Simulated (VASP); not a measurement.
Input of a VASP 6.6.1 run:

The input INCAR:

```
SYSTEM = ZnSe
PREC     = Accurate       ! precision mode
ENCUT    = 400            ! plane-wave cutoff, eV
EDIFF    = 1E-6           ! SCF threshold, eV
ISMEAR   = 0              ! smearing method
SIGMA    = 0.05           ! smearing width, eV
LREAL    = .False.        ! projectors in reciprocal space
LASPH    = .True.         ! aspherical terms in the spheres
NELM     = 120            ! most SCF steps
ALGO     = Normal         ! electronic algorithm
ISIF     = 2              ! what is computed and relaxed
LWAVE    = .False.        ! write WAVECAR
LCHARG   = .True.         ! write CHGCAR
LDIPOL   = .True.       
IDIPOL   = 3            
DIPOL    = 0.5 0.5 0.390
GGA      = PE             ! functional
IVDW     = 12             ! dispersion correction
LELF     = .True.         ! ELF
LVHAR    = .True.       
LVACPOTAV= .True.       
NBANDS   = 26             ! bands
GGA_COMPAT= .False.      
NELMDL   = -8
```

The input KPOINTS:

```
Automatic mesh
0
Gamma
  9 9 1
  0 0 0
```

POSCAR

```
ZnSe
1.0
    4.0653987105      0.0000000000      0.0000000000
   -2.0326993553      3.5207385598      0.0000000000
    0.0000000000      0.0000000000     18.0124956059
Zn Se
2 2
Direct
    0.3333333333      0.6666666667      0.2640526836
    0.6666666667      0.3333333333      0.5308812180
    0.6666666667      0.3333333333      0.2498265703
    0.3333333333      0.6666666667      0.5166551047
```

Potentials or basis: VASP PAW PBE potentials, release 64 (Zn, Se).

Command:

```console
$ cat potpaw_PBE.64/Zn/POTCAR potpaw_PBE.64/Se/POTCAR > POTCAR
$ mpirun -np 1 vasp_std > vasp.out
```

Estimate the dispersion energy per atom.

-0.164 eV.

Estimate the largest force.

0.077 eV/Å.

Forces in eV/Å, atoms in the order of the input:
```
Zn   0.000  0.000  0.077
Zn   0.000  0.000 -0.043
Se   0.000  0.000  0.032
Se   0.000  0.000 -0.067
```

Time and hardware: the PBE+D3(BJ) single point behind this (4 atoms in its input) took 70 s on one MPI rank of Intel Xeon Platinum 8559C (Emerald Rapids). The host was shared with other jobs.
